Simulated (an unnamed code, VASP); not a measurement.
## ZnS in VASP and in the unnamed code

```
Zn S
1.0
     3.70084    0.00000    0.00000
    -1.85042    3.20502    0.00000
     0.00000    0.00000    6.08111
Zn S
2 2
Direct
  0.33333 0.66667 0.00068
  0.66667 0.33333 0.50068
  0.33333 0.66667 0.37432
  0.66667 0.33333 0.87432
```

Change from the starting cell: strained cell.

Alike in both runs: functional LDA; k mesh 9 × 9 × 4; occupations gaussian, width 0.02 eV; no spin polarisation.

The unnamed code relaxed the structure, and its values are those at the end. VASP's run is a single point on that final structure, the one shown.

|  | VASP | unnamed code |
| --- | --- | --- |
| version | VASP 6.6.1 | unnamed code |
| potentials or method | VASP PAW LDA potentials, release 64 (Zn, S) | scalar-relativistic, plane waves, PAW |
| plane-wave cutoff (eV) | 500 | 420 |
| valence electrons in the cell | 36 | 36 |

```csv
,VASP,unnamed code,unnamed code less VASP
gap on the k mesh at the Fermi level (eV),2.37,2.33,-0.043
least direct gap on the mesh (eV),2.37,2.33,-0.043
pressure (GPa),3.1,2.8,-0.28
```

The unnamed code warns that its potentials were made for another functional, while VASP's fit it. LDA's correlation is that of Perdew and Zunger in VASP and of Perdew and Wang (1992) in the unnamed code. The unnamed code's warnings: stress scf threshold loose.

How long it took:

|  | VASP | unnamed code |
| --- | --- | --- |
| wall time | not given | 5.2 s |
| run on | 1 core | 4 threads |
| processor | Intel Xeon 8259CL | Intel Xeon Platinum 8375C (Ice Lake) |
| launch command | `mpirun -np 1 vasp_std > vasp.out` | `dft run input.yaml --threads 4 --pin off --max-ram 10240MiB --backend cpu --events-out ev --progress --plain --runs-dir out` |

Each time is that of a single run on a host shared with other jobs, which can slow it. The unnamed code's time covers its whole relaxation, of 3 steps. The unnamed code was a development build.
